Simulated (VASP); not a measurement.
# Ni (P6_3/mmc) in VASP: a series of runs

Ni is run at these levels: PBE; tasks: single point, relaxation of cell and atoms.

All numbers are computed with VASP 6.6.1; they aren't measurements. Logs are shortened: lines on timing, memory, paths and dates and some standing lists are left out, and cuts for length are marked.

### Step 1. The cell of the first run

The structure is hexagonal, space group P6_3/mmc (No. 194). Conventional cell: a = 3.113 Å, b = 3.113 Å, c = 5.137 Å, α = 90.00°, β = 90.00°, γ = 120.00°. Ni (site symmetry 3m) has 4 Ni at 1.91 to 1.93 Å within 2.5 Å.

This isn't the form of Ni at room conditions, which is fcc.

### Step 2. Single point, PBE, collinear spin, ferromagnetic start

File INCAR:

```
SYSTEM = Ni
PREC = Accurate
ENCUT = 520
EDIFF = 1E-6
ISMEAR = 0
SIGMA = 0.1
LREAL = .False.
LASPH = .True.
NELM = 150
ALGO = Normal
ISIF = 2
LWAVE = .False.
LCHARG = .False.
ISPIN = 2
MAGMOM = 2 2 2 2
LORBIT = 11
LMAXMIX = 4
GGA = PE
NBANDS = 32
```

File KPOINTS:

```
Automatic mesh
0
Gamma
  6 6 4
  0 0 0
```

File POSCAR:

```
Ni
1.0
    3.1134122001      0.0000000000      0.0000000000
   -1.5567061001      2.6962940578      0.0000000000
    0.0000000000      0.0000000000      5.1371301302
Ni
4
Direct
    0.3333333333      0.6666666667      0.4375000000
    0.6666666667      0.3333333333      0.9375000000
    0.6666666667      0.3333333333      0.5625000000
    0.3333333333      0.6666666667      0.0625000000
```

Potentials or basis: VASP PAW PBE potentials, release 64 (Ni).

Run with:

```
$ cat potpaw_PBE.64/Ni/POTCAR > POTCAR
$ mpirun -np 1 vasp_std > vasp.out
```

OUTCAR:

```text
SYSTEM = Ni
   PREC = Accurate
   ENCUT = 520
   EDIFF = 1E-6
   ISMEAR = 0
   LREAL = .False.
   LASPH = .True.
   NELM = 150
   ISIF = 2
   ISPIN = 2
   LORBIT = 11
   GGA = PE

 ion  position               nearest neighbor table
   1  0.333  0.667  0.438-   3 1.91   3 1.91   3 1.91   4 1.93
   2  0.667  0.333  0.938-   4 1.91   4 1.91   4 1.91   3 1.93
   3  0.667  0.333  0.562-   1 1.91   1 1.91   1 1.91   2 1.93
   4  0.333  0.667  0.062-   2 1.91   2 1.91   2 1.91   1 1.93

  LATTYP: Found a hexagonal cell.
 ALAT       =     3.1134122001
 C/A-ratio  =     1.6500000000

  Lattice vectors:

 A1 = (   3.1134122001,   0.0000000000,   0.0000000000)
 A2 = (  -1.5567061001,   2.6962940578,   0.0000000000)
 A3 = (   0.0000000000,   0.0000000000,   5.1371301302)

Analysis of symmetry for initial positions (statically):
=====================================================================
 Subroutine PRICEL returns:
 Original cell was already a primitive cell.

 Routine SETGRP: Setting up the symmetry group for a
 hexagonal supercell.

 Subroutine GETGRP returns: Found 24 space group operations
 (whereof 12 operations were pure point group operations)
 out of a pool of 24 trial point group operations.

The static configuration has the point symmetry D_3d.
 The point group associated with its full space group is D_6h.

Analysis of symmetry for dynamics (positions and initial velocities):
=====================================================================
 Subroutine PRICEL returns:
 Original cell was already a primitive cell.

 Routine SETGRP: Setting up the symmetry group for a
 hexagonal supercell.

 Subroutine GETGRP returns: Found 24 space group operations
 (whereof 12 operations were pure point group operations)
 out of a pool of 24 trial point group operations.

The dynamic configuration has the point symmetry D_3d.
 The point group associated with its full space group is D_6h.

Analysis of structural, dynamic, and magnetic symmetry:
=====================================================================
 Subroutine PRICEL returns:
 Original cell was already a primitive cell.

 Routine SETGRP: Setting up the symmetry group for a
 hexagonal supercell.

 Subroutine GETGRP returns: Found 24 space group operations
 (whereof 12 operations were pure point group operations)
 out of a pool of 24 trial point group operations.

The overall configuration has the point symmetry D_3d.
 The point group associated with its full space group is D_6h.

 Subroutine INISYM returns: Found 24 space group operations
 (whereof 12 operations are pure point group operations),
 and found     1 'primitive' translations

----------------------------------------------------------------------------------------

                                     Primitive cell

  volume of cell :      43.1245

  direct lattice vectors                    reciprocal lattice vectors
     3.113412200  0.000000000  0.000000000     0.321191007  0.185439714  0.000000000
    -1.556706100  2.696294058  0.000000000     0.000000000  0.370879429  0.000000000
     0.000000000  0.000000000  5.137130130     0.000000000  0.000000000  0.194661216

  length of vectors
     3.113412200  3.113412200  5.137130130     0.370879429  0.370879429  0.194661216

  position of ions in fractional coordinates (direct lattice)
     0.333333333  0.666666667  0.437500000
     0.666666667  0.333333333  0.937500000
     0.666666667  0.333333333  0.562500000
     0.333333333  0.666666667  0.062500000

  ion indices of the primitive-cell ions
   primitive index   ion index
                 1           1
                 2           2
                 3           3
                 4           4

----------------------------------------------------------------------------------------

 KPOINTS: Automatic mesh

Automatic generation of k-mesh.
 Grid dimensions read from file:
 generate k-points for:    6    6    4

 Generating k-lattice:

  Cartesian coordinates                     Fractional coordinates (reciprocal lattice)
     0.053531835  0.030906619  0.000000000     0.166666667  0.000000000  0.000000000
     0.000000000  0.061813238  0.000000000     0.000000000  0.166666667  0.000000000
     0.000000000  0.000000000  0.048665304     0.000000000  0.000000000  0.250000000

  Length of vectors
     0.061813238  0.061813238  0.048665304

  Shift w.r.t. Gamma in fractional coordinates (k-lattice)
     0.000000000  0.000000000  0.000000000

 Subroutine IBZKPT returns following result:
 ===========================================

 Found     21 irreducible k-points:

 Following reciprocal coordinates:
            Coordinates               Weight
  0.000000  0.000000  0.000000      1.000000
  0.166667  0.000000  0.000000      6.000000
  0.333333  0.000000  0.000000      6.000000
  0.500000  0.000000  0.000000      3.000000
  0.166667  0.166667  0.000000      6.000000
  0.333333  0.166667  0.000000     12.000000
[... 13 lines left out ...]
  0.333333  0.166667  0.500000     12.000000
  0.333333  0.333333  0.500000      2.000000
   k-points           NKPTS =     21   k-points in BZ     NKDIM =     21   number of bands    NBANDS=     32
   number of dos      NEDOS =    301   number of ions     NIONS =      4
   total plane-waves  NPLWV =  23040
   dimension x,y,z NGX =    24 NGY =   24 NGZ =   40
   dimension x,y,z NGXF=    48 NGYF=   48 NGZF=   80
   ions per type =               4
   NGX,Y,Z   is equivalent  to a cutoff of  12.82, 12.82, 12.94 a.u.
   NGXF,Y,Z  is equivalent  to a cutoff of  25.63, 25.63, 25.89 a.u.
 SYSTEM =  Ni
   PREC   = accura    normal or accurate (medium, high low for compatibility)
   ISTART =      0    job   : 0-new  1-cont  2-samecut
   ICHARG =      2    charge: 1-file 2-atom 10-const
   ISPIN  =      2    spin polarized calculation?
   LNONCOLLINEAR =      F non collinear calculations
   LSORBIT =      F    spin-orbit coupling
   LASPH  =      T    aspherical Exc in radial PAW
   ENCUT  =  520.0 eV  38.22 Ry    6.18 a.u.   5.79  5.79  9.55*2*pi/ulx,y,z
   NELM   =    150;   NELMIN=  2; NELMDL= -5     # of ELM steps
   EDIFF  = 0.1E-05   stopping-criterion for ELM
   LREAL  =      F    real-space projection
   EDIFFG = 0.1E-04   stopping-criterion for IOM
   NSW    =      0    number of steps for IOM
   IBRION =     -1    ionic relax: 0-MD 1-quasi-New 2-CG
   NFREE  =      0    steps in history (QN), initial steepest desc. (CG)
   ISIF   =      2    stress and relaxation
   ISYM   =      2    0-nonsym 1-usesym 2-fastsym
   POTIM  = 0.5000    time-step for ionic-motion
   TEBEG  =    0.0;   TEEND  =   0.0 temperature during run
   PSTRESS=    0.0 pullay stress
   NELECT =      40.0000    total number of electrons
   NUPDOWN=      -1.0000    fix difference up-down
   EMIN   =  10.00;   EMAX   =-10.00  energy-range for DOS
   EFERMI =   0.00;   METHOD = LEGACY
   ISMEAR =     0;   SIGMA  =   0.10  broadening in eV -4-tet -1-fermi 0-gaus
   EFERMI_NEDOS =   21; number of points for ismear=-14 and -15
   IALGO  =     38    algorithm
   IMIX   =      4    mixing-type and parameters
     AMIX     =   0.40;   BMIX     =  1.00
     AMIX_MAG =   1.60;   BMIX_MAG =  1.00
  volume/ion in A,a.u.               =      10.78        72.75
  Fermi-wavevector in a.u.,A,eV,Ry     =   1.596565  3.017071 34.681532  2.549021
  Thomas-Fermi vector in A             =   2.694308
   LORBIT       =     11    0 simple, 1 ext, 2 COOP (PROOUT), +10 PAW based schemes
   GGA     = PE    functional components
   LHFCALC =     F    Hartree Fock is set to
   AEXX    =    0.0000 exact exchange contribution
   IVDW    =     0    specifies the selected vdW correction
   LEPSILON=     F    determine dielectric tensor
   LRPA    =     F    only Hartree local field effects (RPA)
 spin polarized calculation
 Gauss-broadening in eV      SIGMA  =   0.10
  energy-cutoff  :      520.00
  volume of cell :       43.12
 maximum number of plane-waves:      1184
 NGX is ok and might be reduce to    24

 number of electron      40.0000056 magnetization       3.0238607

 Free energy of the ion-electron system (eV)
  ---------------------------------------------------
  ext. energy  EPLUGINS =         0.00000000
  ---------------------------------------------------
  free energy    TOTEN  =       -12.04429485 eV

  energy without entropy =      -12.02752684  energy(sigma->0) =      -12.03591084

 E-fermi :  10.0215     XC(G=0): -12.9965

 val. band max:       10.0169189930   @ k =   0.1667   0.1667   0.2500
 cond. band min:      10.0524999014   @ k =   0.3333   0.3333   0.0000
 fundamental gap:      0.0355809084
 Fermi energy:        10.0214870535

 spin component 1

 k-point     1 :       0.0000    0.0000    0.0000
  band No.  band energies     occupation
      1       0.8251      1.00000
      2       4.4823      1.00000
      3       4.4823      1.00000
      4       4.7946      1.00000
      5       4.8249      1.00000
      6       4.8608      1.00000
[... 724 lines left out ...]
     31      26.3965      0.00000
     32      26.3965      0.00000
 Fermi energy:        10.0214870535

 spin component 2

 k-point     1 :       0.0000    0.0000    0.0000
  band No.  band energies     occupation
      1       0.8764      1.00000
      2       5.0761      1.00000
      3       5.1525      1.00000
      4       5.1525      1.00000
      5       5.3618      1.00000
      6       5.5574      1.00000
[... 724 lines left out ...]
     31      26.6535      0.00000
     32      26.6535      0.00000

------------------------ aborting loop because EDIFF is reached ----------------------------------------

  FORCE on cell =-STRESS in cart. coord.  units (eV):
  Direction    XX          YY          ZZ          XY          YZ          ZX
  --------------------------------------------------------------------------------------
  -------------------------------------------------------------------------------------
  Total       28.4227896     28.4227896     26.9268866     -0.0000000      0.0000000      0.0000000
  in kB     1055.9730578   1055.9730579   1000.3967662     -0.0000000      0.0000000      0.0000000
  external PRESSURE =    1037.4476273 kB  Pullay stress =       0.0000000 kB

 VOLUME and BASIS-vectors are now :
 -----------------------------------------------------------------------------
  energy-cutoff  :      520.00
  volume of cell :       43.12
      direct lattice vectors                 reciprocal lattice vectors
     3.113412200  0.000000000  0.000000000     0.321191007  0.185439714  0.000000000
    -1.556706100  2.696294058  0.000000000     0.000000000  0.370879429  0.000000000
     0.000000000  0.000000000  5.137130130     0.000000000  0.000000000  0.194661216

 POSITION                                       TOTAL-FORCE (eV/Angst)
 -----------------------------------------------------------------------------------
     -0.00000      1.79753      2.24749        -0.000000      0.000000     -0.209878
      1.55671      0.89876      4.81606         0.000000     -0.000000     -0.209878
      1.55671      0.89876      2.88964        -0.000000     -0.000000      0.209878
     -0.00000      1.79753      0.32107         0.000000      0.000000      0.209878
 -----------------------------------------------------------------------------------
    total drift:                                0.000000      0.000000     -0.000000

  FREE ENERGIE OF THE ION-ELECTRON SYSTEM (eV)
  ---------------------------------------------------
  free  energy   TOTEN  =       -12.0442948497 eV

  energy  without entropy=      -12.0275268351  energy(sigma->0) =      -12.03591084

 total charge

# of ion       s       p       d       tot
------------------------------------------
    1        0.705   0.667   8.619   9.990
    2        0.705   0.667   8.619   9.990
    3        0.705   0.667   8.619   9.990
    4        0.705   0.667   8.619   9.990
--------------------------------------------------
tot          2.819   2.668  34.474  39.961

 magnetization (x)

# of ion       s       p       d       tot
------------------------------------------
    1       -0.011  -0.008   0.745   0.726
    2       -0.011  -0.008   0.745   0.726
    3       -0.011  -0.008   0.745   0.726
    4       -0.011  -0.008   0.745   0.726
--------------------------------------------------
tot         -0.045  -0.031   2.979   2.903
```

Wall time 20 s (1 thread of Intel Xeon 6975P-C (Granite Rapids), shared host); peak memory 0.18 GiB.

Results:

| Item | Value |
| --- | --- |
| Free energy | -12.0443 eV |
| Pressure | 103.7 GPa |
| Largest force | 0.210 eV/Å |
| Net moment | 3.02 μB per cell |
| Site moments | Ni +0.73 μB |
| Valence electrons inside the program's atomic spheres | Ni 9.99 |

Forces in eV/Å, atoms in the order of the input:
```
Ni   0.000  0.000 -0.210
Ni   0.000  0.000 -0.210
Ni   0.000  0.000  0.210
Ni   0.000  0.000  0.210
```

Levels at points of the mesh, in eV from the Fermi level:
Spin up:
```
           k point  band 19  band 20  band 21  band 22  band 23  band 24  band 25  band 26
(0.00, 0.00, 0.00)    -0.80    -0.80    -0.52    -0.52     1.30    11.62    11.62    14.05
(0.50, 0.00, 0.00)    -0.49    -0.44    -0.26     0.25     2.94     3.08     4.69     5.51
(0.00, 0.00, 0.50)    -0.69    -0.69    -0.69    -0.69     6.74     6.74    13.53    13.53
(0.50, 0.00, 0.50)    -0.83    -0.83    -0.18    -0.18     1.43     1.43     7.97     7.97
```
Spin down:
| k point | band 16 | band 17 | band 18 | band 19 | band 20 | band 21 |
| --- | --- | --- | --- | --- | --- | --- |
| (0.00, 0.00, 0.00) | -1.59 | -1.04 | -1.04 | 0.08 | 0.08 | 0.41 |
| (0.50, 0.00, 0.00) | -1.02 | -0.92 | -0.30 | 0.35 | 0.45 | 0.64 |
| (0.00, 0.00, 0.50) | -1.32 | -1.32 | -1.32 | 0.22 | 0.22 | 0.22 |
| (0.50, 0.00, 0.50) | -1.23 | -0.16 | -0.16 | 0.03 | 0.03 | 0.41 |

Caveat: the k points lie up to 0.39 Å⁻¹ apart.

(Part 1 of 2 ends here.)
